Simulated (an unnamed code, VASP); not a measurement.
# Two plane-wave programs on CsSe

```xyz
2
Lattice="0.0000 3.6739 3.6739 3.6739 0.0000 3.6739 3.6739 3.6739 0.0000" Properties=species:S:1:pos:R:3 pbc="T T T"
Cs    0.0000    0.0000    0.0000
Se    3.6739    3.6739    3.6739
```

Alike in both runs: functional PBE; k mesh 14 × 14 × 14; occupations gaussian, width 0.1 eV; no spin polarisation.

The unnamed code relaxed the structure, and its values are those at the end. VASP's run is a single point on that final structure, the one shown.

```csv
,VASP,unnamed code
version,VASP 6.6.1,unnamed code
potentials or method,"VASP PAW PBE potentials, release 64 (Cs_sv, Se)","scalar-relativistic, plane waves, PAW"
plane-wave cutoff (eV),520,420
valence electrons in the cell,15,25
```

```tsv
	VASP	unnamed code	unnamed code less VASP
gap on the k mesh at the Fermi level (eV)	none	none	-
pressure (GPa)	0.0	0.0	-0.02
```

A gap of «none» marks a metal or a gap that the smearing closes. VASP's potentials hold 15 valence electrons a cell and the unnamed code's 25, so a difference there can come from the potentials and not from the codes.

Neither program's run includes spin-orbit coupling.

Run times:

|  | unnamed code | VASP |
| --- | --- | --- |
| wall time | 50 s | not given |
| run on | 1 thread | 1 core |
| processor | Arm Neoverse V1 | AMD EPYC 9R45 (Zen 5) |
| launch command | `dft run input.yaml --threads 1 --pin off --max-ram 2560MiB --backend cpu --events-out ev --progress --plain --runs-dir out` | `mpirun -np 1 vasp_std > vasp.out` |

Each time is that of a single run on a shared host, so it is rough. The unnamed code's time covers its whole relaxation, of 4 steps. The unnamed code was a development build.
